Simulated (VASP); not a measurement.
# WS2 (P6_3/mmc) in VASP: notebook

Runs on WS2. Level: PBE. Tasks: single point, relaxation of cell and atoms.

All numbers are computed with VASP 6.6.1; they aren't measurements. Logs are shortened: lines on timing, memory, paths and dates and some standing lists are left out, and cuts for length are marked.

## Step 1: The cell of the first run

It takes space group P6_3/mmc (No. 194, hexagonal). The conventional cell has a = 3.188 Å, b = 3.188 Å, c = 14.799 Å, α = 90.00°, β = 90.00°, γ = 120.00°. W (site symmetry -6m2) has 6 S at 2.42 Å and 6 W at 3.19 Å within 3.2 Å. S (site symmetry 3m) has 3 W at 2.42 Å and 7 S at 3.14 to 3.19 Å within 3.2 Å.

## Step 2: Single point, PBE

INCAR

```
SYSTEM = WS2
PREC     = Accurate       ! precision mode
ENCUT    = 520            ! plane-wave cutoff, eV
EDIFF    = 1E-6           ! SCF threshold, eV
ISMEAR   = -1             ! smearing method
SIGMA    = 0.02           ! smearing width, eV
LREAL    = .FALSE.        ! projectors in reciprocal space
LASPH    = .TRUE.         ! aspherical terms in the spheres
NELM     = 80             ! most SCF steps
ALGO     = Normal         ! electronic algorithm
ISIF     = 2              ! what is computed and relaxed
LWAVE    = .FALSE.        ! write WAVECAR
LCHARG   = .FALSE.        ! write CHGCAR
GGA      = PE             ! functional
NBANDS   = 35             ! bands
```

KPOINTS

```
Automatic mesh
0
G
  12 12 2
  0 0 0
```

POSCAR

```
WS2
1.0
    3.1880227262      0.0000000000      0.0000000000
   -1.5940113631      2.7609086687      0.0000000000
    0.0000000000      0.0000000000     14.7993801155
W S
2 4
Direct
    0.3333333333      0.6666666667      0.2500000000
    0.6666666667      0.3333333333      0.7500000000
    0.3333333333      0.6666666667      0.6438502208
    0.6666666667      0.3333333333      0.1438502208
    0.3333333333      0.6666666667      0.8561497792
    0.6666666667      0.3333333333      0.3561497792
```

Potentials or basis: VASP PAW PBE potentials, release 64 (W_sv, S).

The run is started by

```bash
$ cat potpaw_PBE.64/W_sv/POTCAR potpaw_PBE.64/S/POTCAR > POTCAR
$ mpirun -np 1 vasp_std > vasp.out
```

OUTCAR:

```text
SYSTEM = WS2
   PREC = Accurate
   ENCUT = 520
   EDIFF = 1E-6
   ISMEAR = -1
   LREAL = .FALSE.
   LASPH = .TRUE.
   NELM = 80
   ISIF = 2
   GGA = PE

 ion  position               nearest neighbor table
   1  0.333  0.667  0.250-   4 2.42   6 2.42   4 2.42   6 2.42   4 2.42   6 2.42
   2  0.667  0.333  0.750-   3 2.42   5 2.42   3 2.42   5 2.42   3 2.42   5 2.42
   3  0.333  0.667  0.644-   2 2.42   2 2.42   2 2.42
   4  0.667  0.333  0.144-   1 2.42   1 2.42   1 2.42
   5  0.333  0.667  0.856-   2 2.42   2 2.42   2 2.42
   6  0.667  0.333  0.356-   1 2.42   1 2.42   1 2.42

  LATTYP: Found a hexagonal cell.
 ALAT       =     3.1880227262
 C/A-ratio  =     4.6421814982

  Lattice vectors:

 A1 = (   3.1880227262,   0.0000000000,   0.0000000000)
 A2 = (  -1.5940113631,   2.7609086687,   0.0000000000)
 A3 = (   0.0000000000,   0.0000000000,  14.7993801155)

Analysis of symmetry for initial positions (statically):
=====================================================================
 Subroutine PRICEL returns:
 Original cell was already a primitive cell.

 Routine SETGRP: Setting up the symmetry group for a
 hexagonal supercell.

 Subroutine GETGRP returns: Found 24 space group operations
 (whereof 12 operations were pure point group operations)
 out of a pool of 24 trial point group operations.

The static configuration has the point symmetry D_3d.
 The point group associated with its full space group is D_6h.

Analysis of symmetry for dynamics (positions and initial velocities):
=====================================================================
 Subroutine PRICEL returns:
 Original cell was already a primitive cell.

 Routine SETGRP: Setting up the symmetry group for a
 hexagonal supercell.

 Subroutine GETGRP returns: Found 24 space group operations
 (whereof 12 operations were pure point group operations)
 out of a pool of 24 trial point group operations.

The dynamic configuration has the point symmetry D_3d.
 The point group associated with its full space group is D_6h.

 Subroutine INISYM returns: Found 24 space group operations
 (whereof 12 operations are pure point group operations),
 and found     1 'primitive' translations

----------------------------------------------------------------------------------------

                                     Primitive cell

  volume of cell :     130.2618

  direct lattice vectors                    reciprocal lattice vectors
     3.188022726  0.000000000  0.000000000     0.313674050  0.181099797  0.000000000
    -1.594011363  2.760908669  0.000000000     0.000000000  0.362199594  0.000000000
     0.000000000  0.000000000 14.799380115     0.000000000  0.000000000  0.067570398

  length of vectors
     3.188022726  3.188022726 14.799380115     0.362199594  0.362199594  0.067570398

  position of ions in fractional coordinates (direct lattice)
     0.333333333  0.666666667  0.250000000
     0.666666667  0.333333333  0.750000000
     0.333333333  0.666666667  0.643850221
     0.666666667  0.333333333  0.143850221
     0.333333333  0.666666667  0.856149779
     0.666666667  0.333333333  0.356149779

  ion indices of the primitive-cell ions
   primitive index   ion index
                 1           1
                 2           2
                 3           3
                 4           4
                 5           5
                 6           6

----------------------------------------------------------------------------------------

 KPOINTS: Automatic mesh

Automatic generation of k-mesh.
 Grid dimensions read from file:
 generate k-points for:   12   12    2

 Generating k-lattice:

  Cartesian coordinates                     Fractional coordinates (reciprocal lattice)
     0.026139504  0.015091650  0.000000000     0.083333333 -0.000000000  0.000000000
     0.000000000  0.030183300  0.000000000     0.000000000  0.083333333  0.000000000
     0.000000000  0.000000000  0.033785199     0.000000000  0.000000000  0.500000000

  Length of vectors
     0.030183300  0.030183300  0.033785199

  Shift w.r.t. Gamma in fractional coordinates (k-lattice)
     0.000000000  0.000000000  0.000000000

 Subroutine IBZKPT returns following result:
 ===========================================

 Found     38 irreducible k-points:

 Following reciprocal coordinates:
            Coordinates               Weight
  0.000000  0.000000  0.000000      1.000000
  0.083333  0.000000  0.000000      6.000000
  0.166667 -0.000000  0.000000      6.000000
  0.250000  0.000000  0.000000      6.000000
  0.333333  0.000000  0.000000      6.000000
  0.416667  0.000000  0.000000      6.000000
[... 16 lines left out ...]
  0.250000  0.000000  0.500000      6.000000
  0.333333  0.000000  0.500000      6.000000
 [... further k-points ...]
   k-points           NKPTS =     38   k-points in BZ     NKDIM =     38   number of bands    NBANDS=     35
   number of dos      NEDOS =    301   number of ions     NIONS =      6
   total plane-waves  NPLWV =  64512
   dimension x,y,z NGX =    24 NGY =   24 NGZ =  112
   dimension x,y,z NGXF=    48 NGYF=   48 NGZF=  224
   ions per type =               2   4
   NGX,Y,Z   is equivalent  to a cutoff of  12.52, 12.52, 12.58 a.u.
   NGXF,Y,Z  is equivalent  to a cutoff of  25.03, 25.03, 25.16 a.u.
 SYSTEM =  WS2
   PREC   = accura    normal or accurate (medium, high low for compatibility)
   ISTART =      0    job   : 0-new  1-cont  2-samecut
   ICHARG =      2    charge: 1-file 2-atom 10-const
   ISPIN  =      1    spin polarized calculation?
   LNONCOLLINEAR =      F non collinear calculations
   LSORBIT =      F    spin-orbit coupling
   LASPH  =      T    aspherical Exc in radial PAW
   ENCUT  =  520.0 eV  38.22 Ry    6.18 a.u.   5.93  5.93 27.52*2*pi/ulx,y,z
   NELM   =     80;   NELMIN=  2; NELMDL= -5     # of ELM steps
   EDIFF  = 0.1E-05   stopping-criterion for ELM
   LREAL  =      F    real-space projection
   EDIFFG = 0.1E-04   stopping-criterion for IOM
   NSW    =      0    number of steps for IOM
   IBRION =     -1    ionic relax: 0-MD 1-quasi-New 2-CG
   NFREE  =      0    steps in history (QN), initial steepest desc. (CG)
   ISIF   =      2    stress and relaxation
   ISYM   =      2    0-nonsym 1-usesym 2-fastsym
   POTIM  = 0.5000    time-step for ionic-motion
   TEBEG  =    0.0;   TEEND  =   0.0 temperature during run
   PSTRESS=    0.0 pullay stress
   NELECT =      52.0000    total number of electrons
   NUPDOWN=      -1.0000    fix difference up-down
   EMIN   =  10.00;   EMAX   =-10.00  energy-range for DOS
   EFERMI =   0.00;   METHOD = LEGACY
   ISMEAR =    -1;   SIGMA  =   0.02  broadening in eV -4-tet -1-fermi 0-gaus
   EFERMI_NEDOS =   21; number of points for ismear=-14 and -15
   IALGO  =     38    algorithm
   IMIX   =      4    mixing-type and parameters
     AMIX     =   0.40;   BMIX     =  1.00
     AMIX_MAG =   1.60;   BMIX_MAG =  1.00
  volume/ion in A,a.u.               =      21.71       146.51
  Fermi-wavevector in a.u.,A,eV,Ry     =   1.205416  2.277906 19.769643  1.453028
  Thomas-Fermi vector in A             =   2.341113
   LORBIT       =      0    0 simple, 1 ext, 2 COOP (PROOUT), +10 PAW based schemes
   GGA     = PE    functional components
   LHFCALC =     F    Hartree Fock is set to
   AEXX    =    0.0000 exact exchange contribution
   IVDW    =     0    specifies the selected vdW correction
   LEPSILON=     F    determine dielectric tensor
   LRPA    =     F    only Hartree local field effects (RPA)
 non-spin polarized calculation
  energy-cutoff  :      520.00
  volume of cell :      130.26
 maximum number of plane-waves:      3538
 NGX is ok and might be reduce to    24
   NGX = 11   NGY = 11   NGZ = 55

 number of electron      52.0000003 magnetization

 Free energy of the ion-electron system (eV)
  ---------------------------------------------------
  ext. energy  EPLUGINS =         0.00000000
  ---------------------------------------------------
  free energy    TOTEN  =       -47.36391609 eV

  energy without entropy =      -47.36391609  energy(sigma->0) =      -47.36391609

 E-fermi :   5.3602     XC(G=0):  -9.5279

 val. band max:        4.7360124002   @ k =   0.0000   0.0000   0.0000
 cond. band min:       6.3677792087   @ k =   0.3333   0.3333   0.0000
 fundamental gap:      1.6317668084
 Fermi energy:         5.3602154525

 k-point     1 :       0.0000    0.0000    0.0000
  band No.  band energies     occupation
      1     -69.4857      2.00000
      2     -69.4857      2.00000
      3     -33.7135      2.00000
      4     -33.7135      2.00000
      5     -33.5699      2.00000
      6     -33.5699      2.00000
[... 27 lines left out ...]
     34       7.5811      0.00000
     35       9.5959      0.00000

 k-point     2 :       0.0833    0.0000    0.0000
  band No.  band energies     occupation
      1     -69.4846      2.00000
      2     -69.4846      2.00000
      3     -33.7096      2.00000
      4     -33.7096      2.00000
      5     -33.5921      2.00000
      6     -33.5921      2.00000
[... 27 lines left out ...]
     34       7.6398      0.00000
     35      10.0795      0.00000

 k-point     3 :       0.1667   -0.0000    0.0000
  band No.  band energies     occupation
      1     -69.4816      2.00000
      2     -69.4816      2.00000
      3     -33.6987      2.00000
      4     -33.6987      2.00000
      5     -33.6525      2.00000
      6     -33.6525      2.00000
[... 27 lines left out ...]
     34       8.1297      0.00000
     35      10.8830      0.00000
[... 723 lines left out ...]
 k-point    23 :       0.2500    0.0000    0.5000
  band No.  band energies     occupation
      1     -69.4776      2.00000
      2     -69.4776      2.00000
      3     -33.7338      2.00000
      4     -33.7338      2.00000
      5     -33.6838      2.00000
      6     -33.6838      2.00000
[... 27 lines left out ...]
     34       8.6284      0.00000
     35      11.4552      0.00000

 k-point    24 :       0.3333    0.0000    0.5000
  band No.  band energies     occupation
      1     -69.4735      2.00000
      2     -69.4735      2.00000
      3     -33.8141      2.00000
      4     -33.8141      2.00000
      5     -33.6689      2.00000
      6     -33.6689      2.00000
[... 27 lines left out ...]
     34       8.9942      0.00000
     35      11.2024      0.00000

 [... further k-points ...]

------------------------ aborting loop because EDIFF is reached ----------------------------------------

  FORCE on cell =-STRESS in cart. coord.  units (eV):
  Direction    XX          YY          ZZ          XY          YZ          ZX
  --------------------------------------------------------------------------------------
  -------------------------------------------------------------------------------------
  Total       -0.0411285     -0.0411285     -0.0228959     -0.0000000      0.0000000      0.0000000
  in kB       -0.5058674     -0.5058674     -0.2816115     -0.0000000      0.0000000      0.0000000
  external PRESSURE =      -0.4311154 kB  Pullay stress =       0.0000000 kB

 VOLUME and BASIS-vectors are now :
 -----------------------------------------------------------------------------
  energy-cutoff  :      520.00
  volume of cell :      130.26
      direct lattice vectors                 reciprocal lattice vectors
     3.188022726  0.000000000  0.000000000     0.313674050  0.181099797  0.000000000
    -1.594011363  2.760908669  0.000000000     0.000000000  0.362199594  0.000000000
     0.000000000  0.000000000 14.799380115     0.000000000  0.000000000  0.067570398

 POSITION                                       TOTAL-FORCE (eV/Angst)
 -----------------------------------------------------------------------------------
     -0.00000      1.84061      3.69985         0.000000      0.000000      0.000000
      1.59401      0.92030     11.09954         0.000000      0.000000      0.000000
     -0.00000      1.84061      9.52858        -0.000000     -0.000000     -0.003467
      1.59401      0.92030      2.12889        -0.000000      0.000000     -0.003467
     -0.00000      1.84061     12.67049         0.000000     -0.000000      0.003467
      1.59401      0.92030      5.27080        -0.000000      0.000000      0.003467
 -----------------------------------------------------------------------------------
    total drift:                               -0.000000      0.000000     -0.000000

  FREE ENERGIE OF THE ION-ELECTRON SYSTEM (eV)
  ---------------------------------------------------
  free  energy   TOTEN  =       -47.3639160891 eV

  energy  without entropy=      -47.3639160891  energy(sigma->0) =      -47.36391609
```

Run time: 5.8 min. Hardware: 1 thread of Intel Xeon 8259CL, shared host; peak memory 0.29 GiB.

What came out:

| Property | Result |
| --- | --- |
| Free energy | -47.3639 eV |
| Pressure | 0.0 GPa |
| Largest force | 0.003 eV/Å |
| Band gap on the k mesh | 1.63 eV (least direct gap 1.80 eV) |

Forces in eV/Å, atoms in the order of the input:
```
W    0.000  0.000  0.000
W    0.000  0.000  0.000
S    0.000  0.000 -0.003
S    0.000  0.000 -0.003
S    0.000  0.000  0.003
S    0.000  0.000  0.003
```

Caveat: spin-orbit coupling is left out, which moves the levels of the heavy elements; this functional lacks dispersion, which binds layers or chains, so the pressure and a relaxed spacing across them are unreliable. Expect the measured gap to be larger: semilocal functionals such as PBE lack the derivative discontinuity.

## Step 3: Relaxation of cell and atoms, PBE

This run uses another cell than the first one, of 18.24 Å³/atom.

INCAR

```
SYSTEM = WS2
PREC     = Accurate       ! precision mode
ENCUT    = 600            ! plane-wave cutoff, eV
EDIFF    = 1E-6           ! SCF threshold, eV
ISMEAR   = -1             ! smearing method
SIGMA    = 0.02           ! smearing width, eV
LREAL    = .False.        ! projectors in reciprocal space
LASPH    = .True.         ! aspherical terms in the spheres
NELM     = 60             ! most SCF steps
ALGO     = Normal         ! electronic algorithm
ISIF     = 3              ! what is computed and relaxed
LWAVE    = .False.        ! write WAVECAR
LCHARG   = .False.        ! write CHGCAR
GGA      = PE             ! functional
IBRION   = 2              ! ionic algorithm
NSW      = 80             ! ionic steps
EDIFFG   = -0.01          ! ionic threshold
```

KPOINTS

```
Automatic mesh
0
Gamma
  12 12 2
  0 0 0
```

POSCAR

```
WS2
1.0
    3.1800000000      0.0000000000      0.0000000000
   -1.5900000000      2.7539607800      0.0000000000
    0.0000000000      0.0000000000     12.5000000000
W S
2 4
Direct
    0.3333333300      0.6666666700      0.2500000000
    0.6666666700      0.3333333300      0.7500000000
    0.3333333300      0.6666666700      0.6250000000
    0.6666666700      0.3333333300      0.1250000000
    0.3333333300      0.6666666700      0.8750000000
    0.6666666700      0.3333333300      0.3750000000
```

Potentials or basis: VASP PAW PBE potentials, release 64 (W_sv, S).

The run is started by

```bash
$ cat potpaw_PBE.64/W_sv/POTCAR potpaw_PBE.64/S/POTCAR > POTCAR
$ mpirun -np 1 vasp_std > vasp.out
```

It took 61 min on 1 thread of Intel Xeon 8259CL, shared host; peak memory 0.33 GiB.

It converged, with:

* Free energy: -47.3587 eV
* Relaxed volume: 20.63 Å³/atom
* Relaxed cell: a = 3.189 Å, b = 3.189 Å, c = 14.060 Å, α = 90.00°, β = 90.00°, γ = 120.00°
* Space group after relaxing (to 0.1 Å): P6_3/mmc (No. 194)
* Energy gained by relaxing: 12.7 meV/atom
* Ionic steps: 12
* Pressure after relaxing: 0.0 GPa
* Largest force after relaxing: 0.003 eV/Å
* Band gap on the k mesh: 1.53 eV (least direct gap 1.79 eV)

Forces on the atoms (eV/Å):
```
W    0.000  0.000  0.000
W    0.000  0.000  0.000
S    0.000  0.000  0.003
S    0.000  0.000  0.003
S    0.000  0.000 -0.003
S    0.000  0.000 -0.003
```

Stress tensor (GPa, compression positive):
```
-0.04  0.00  0.00
 0.00 -0.04  0.00
 0.00  0.00  0.07
```

The path:
```tsv
step	energy change (eV)	largest force (eV/Å)	pressure (GPa)	volume (Å³)
1	0.0000	0.1309	2.28	109.47
2	0.0318	0.7263	-4.01	113.63
3	-0.0117	0.1746	0.03	110.87
4	-0.0179	0.1683	0.03	111.30
5	-0.0336	0.1469	0.11	112.59
6	-0.0538	0.0950	0.44	115.16
7	-0.0644	0.0657	1.60	120.22
8	-0.0684	0.0105	1.11	121.00
9	-0.0728	0.1282	-0.11	123.02
10	-0.0741	0.0992	-0.08	123.20
11	-0.0758	0.0319	-0.03	123.62
12	-0.0760	0.0035	0.00	123.79
```

Final structure:
```
W S
1.0
     3.18856    0.00000    0.00000
    -1.59428    2.76137    0.00000
     0.00000    0.00000   14.05984
W S
2 4
Direct
  0.33333 0.66667 0.25000
  0.66667 0.33333 0.75000
  0.33333 0.66667 0.63828
  0.66667 0.33333 0.13828
  0.33333 0.66667 0.86172
  0.66667 0.33333 0.36172
```

Levels at points of the mesh, in eV from the valence-band top:
```
           k point  band 23  band 24  band 25  band 26  band 27  band 28  band 29  band 30
(0.00, 0.00, 0.00)    -1.89    -1.89    -0.59     0.00     2.59     2.59     2.59     2.59
(0.50, 0.00, 0.00)    -1.57    -1.54    -1.22    -1.19     2.55     2.56     2.95     3.04
(0.00, 0.00, 0.50)    -1.89    -1.89    -0.23    -0.23     2.59     2.59     2.59     2.59
(0.50, 0.00, 0.50)    -1.56    -1.56    -1.20    -1.20     2.55     2.55     3.00     3.00
```

Caveat: spin-orbit coupling is left out, which moves the levels of the heavy elements; this functional lacks dispersion, which binds layers or chains, so the pressure and a relaxed spacing across them are unreliable. A k mesh can miss the band edges.
